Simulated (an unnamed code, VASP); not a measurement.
# Two plane-wave programs on Mo

File POSCAR:

```
Mo
1.0
    2.6944777412      0.0000000000      0.0000000000
   -1.3472388706      2.3334861739      0.0000000000
    0.0000000000      0.0000000000      2.6318361210
Mo
1
Direct
    0.0000000000      0.0000000000      0.5000000000
```

INCAR.step1

```
SYSTEM = Mo
PREC = Accurate
ENCUT = 520
ISMEAR = 0
SIGMA = 0.15
LREAL = .FALSE.
LASPH = .TRUE.
NELM = 60
NBANDS = 13
GGA = PE
ALGO = Normal
EDIFF = 1E-4
LWAVE = .TRUE.
LCHARG = .FALSE.
```

Contents of INCAR.step2:

```
SYSTEM = Mo
PREC = Accurate
ENCUT = 520
EDIFF = 1E-7
ISMEAR = 0
SIGMA = 0.15
LREAL = .FALSE.
LASPH = .TRUE.
NELM = 60
ALGO = Normal
ISIF = 2
LWAVE = .FALSE.
LCHARG = .TRUE.
METAGGA = R2SCAN
LMIXTAU = .TRUE.
LELF = .TRUE.
LVHAR = .TRUE.
NBANDS = 13
ISTART = 1
```

KPOINTS

```
regular mesh
0
G
  18 18 18
  0 0 0
```

Input for the unnamed code:

```yaml
crystal:
  lattice:
    - [2.6944777412, 0.0, 0.0]
    - [-1.3472388706, 2.3334861739, 0.0]
    - [0.0, 0.0, 2.631836121]
  atoms:
    - { symbol: Mo, position: [0.0, 0.0, 0.5] }
basis:
  ecutwfc: 500
kpoints:
  mp_grid: { grid: [18, 18, 18] }
hamiltonian:
  xc: r2scan
scf:
  occupations: { method: gaussian, width: 0.15 }
output:
  forces: true
  stress: true
  eigenvalues: true
```

Change from the starting cell: strain -0.015 along x and y, +0.030 along z, atoms carried along.

Alike in both runs: task single point; functional r2SCAN; k mesh 18 × 18 × 18; occupations gaussian, width 0.15 eV; no spin polarisation.

|  | VASP | unnamed code |
| --- | --- | --- |
| version | VASP 6.6.1 | unnamed code |
| potentials or method | VASP PAW PBE potentials, release 64 (Mo_sv) | scalar-relativistic, plane waves, PAW |
| plane-wave cutoff (eV) | 520 | 500 |
| valence electrons in the cell | 14 | 14 |

|  | VASP | unnamed code | unnamed code less VASP |
| --- | --- | --- | --- |
| gap on the k mesh at the Fermi level (eV) | none | none | - |
| pressure (GPa) | 2.6 | 1.6 | -1.03 |
| traceless stress, the component that is largest in VASP (GPa) | -14.42 | -14.34 | +0.076 |

VASP's potentials were made for PBE, not for r2SCAN. A gap of «none» marks a metal or a gap that the smearing closes.

Cost of the runs:

|  | unnamed code | VASP |
| --- | --- | --- |
| wall time | 13 s | not given |
| run on | 1 thread | 1 core |
| processor | AMD EPYC 7R43 (Zen 3) | Intel Xeon 6975P-C (Granite Rapids) |
| launch command | `dft run input.yaml --threads 1 --pin off --max-ram 2560MiB --backend cpu --events-out ev --progress --plain --runs-dir out` | `mpirun -np 1 vasp_std > vasp.out` |

Each time is that of a single run on a host shared with other jobs, which can slow it. A run may also have computed things that aren't shown. The unnamed code was a development build.
